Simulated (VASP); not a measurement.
CuO:

```
Cu O
1.0
     1.99097   -2.15355    0.00000
     1.99097    2.15355    0.00000
     0.00000    0.00000    5.15593
Cu O
2 2
Cartesian
  0.9955 -1.0768 0.0000
  0.9955 1.0768 2.5780
  1.9910 0.0000 1.2890
  1.9910 0.0000 3.8669
```

| Property | Result |
| --- | --- |
| Program | VASP 6.6.1 |
| Task | relaxation of cell and atoms |
| Functional | PBEsol |
| Potentials or basis | VASP PAW PBE potentials, release 64 (Cu, O) |
| Cutoff | 600 eV |
| k mesh | 9 × 9 × 5 |
| Occupations | fermi-dirac, width 0.05 eV |
| Spin | no spin polarisation |
| Hubbard terms | Cu d U = 8.0 eV |

At the start: pressure -10.3 GPa; volume 11.05 Å³/atom.

Problem. How do energy, volume and symmetry change on relaxing?

Solution. Over 5 steps the energy falls by 27.9 meV/atom and the volume is 10.23 Å³/atom (-7.5 %); space group Cccm (No. 66, to 0.1 Å) before and after.

The path:
| step | energy change (eV) | largest force (eV/Å) | pressure (GPa) | volume (Å³) |
| --- | --- | --- | --- | --- |
| 1 | 0.0000 | 0.0000 | -10.29 | 44.21 |
| 2 | -0.0835 | 0.0000 | 5.74 | 39.82 |
| 3 | -0.1081 | 0.0000 | -0.16 | 41.15 |
| 4 | -0.1102 | 0.0000 | -0.14 | 41.05 |
| 5 | -0.1115 | 0.0000 | 0.05 | 40.90 |

Final structure:
```yaml
crystal:
  lattice:
    - [1.93803, -2.08772, 0.00000]
    - [1.93803, 2.08772, 0.00000]
    - [0.00000, 0.00000, 5.05433]
  atoms:
    - { symbol: Cu, position: [0.50000, 0.00000, 0.00000] }
    - { symbol: Cu, position: [0.00000, 0.50000, 0.50000] }
    - { symbol: O, position: [0.50000, 0.50000, 0.25000] }
    - { symbol: O, position: [0.50000, 0.50000, 0.75000] }
```

Caveat: the PAW data sets were made with another functional, which shifts forces and pressure a little; U without spin polarisation on a metal has little footing.

Run time: the PBEsol+U cell relaxation behind this (4 atoms in its input) took 2 min (wall time) on one MPI rank of Intel Xeon 6975P-C (Granite Rapids). Launch command: `mpirun -np 1 vasp_std > vasp.out`. The host was shared with other jobs, which can slow a run.
